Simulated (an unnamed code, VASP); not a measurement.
# Two plane-wave programs on Ta4O

```
CELL_PARAMETERS angstrom
3.25750 0.00000 0.00000
0.00000 3.25750 0.00000
0.00000 0.00000 7.40934
ATOMIC_POSITIONS crystal
Ta 0.00000 0.00000 0.00000
Ta 0.50000 0.50000 0.21684
Ta 0.50000 0.50000 0.78316
Ta 0.00000 0.00000 0.50000
O 0.50000 0.50000 0.50000
```

Alike in both runs: functional PBEsol; k mesh 8 × 8 × 4; occupations fermi-dirac, width 0.05 eV; no spin polarisation; Hubbard terms Ta d U = 1.0 eV.

```csv
,VASP,unnamed code
version,VASP 6.6.1,unnamed code
potentials or method,"VASP PAW PBE potentials, release 64 (Ta_sv_GW, O_h)",unnamed-code PAW
plane-wave cutoff (eV),1340,420
valence electrons in the cell,58,58
task,single point,band structure
```

```csv
,VASP,unnamed code,unnamed code less VASP
gap on the k mesh at the Fermi level (eV),none,none,-
pressure (GPa),-5.3,-7.3,-1.95
"traceless stress, the component that is largest in VASP (GPa)",-0.65,-0.97,-0.322
rms of the force components (eV/Å),0.040,0.048,+0.0077
```

VASP's potentials were made for PBE, not for PBEsol. The programs project onto different local orbitals, so the same U acts differently, and such runs can settle in different states. Atom by atom the forces differ by 0.008 eV/Å (rms over components). A gap of «none» marks a metal or a gap that the smearing closes.

Spin-orbit coupling is off throughout.

Time and hardware:

|  | VASP | unnamed code |
| --- | --- | --- |
| wall time | not given | 18 s |
| run on | 1 core | 2 threads |
| processor | AMD EPYC 9R45 (Zen 5) | Intel Xeon Platinum 8259CL (Skylake/Cascade Lake) |
| launch command | `mpirun -np 1 vasp_std > vasp.out` | `dft run input.yaml --threads 2 --pin off --max-ram 5632MiB --backend cpu --events-out ev --progress --plain --runs-dir out` |

Each run was timed once on a host shared with other jobs, which can slow it. A time includes anything else that the run computed. The unnamed code was a development build.
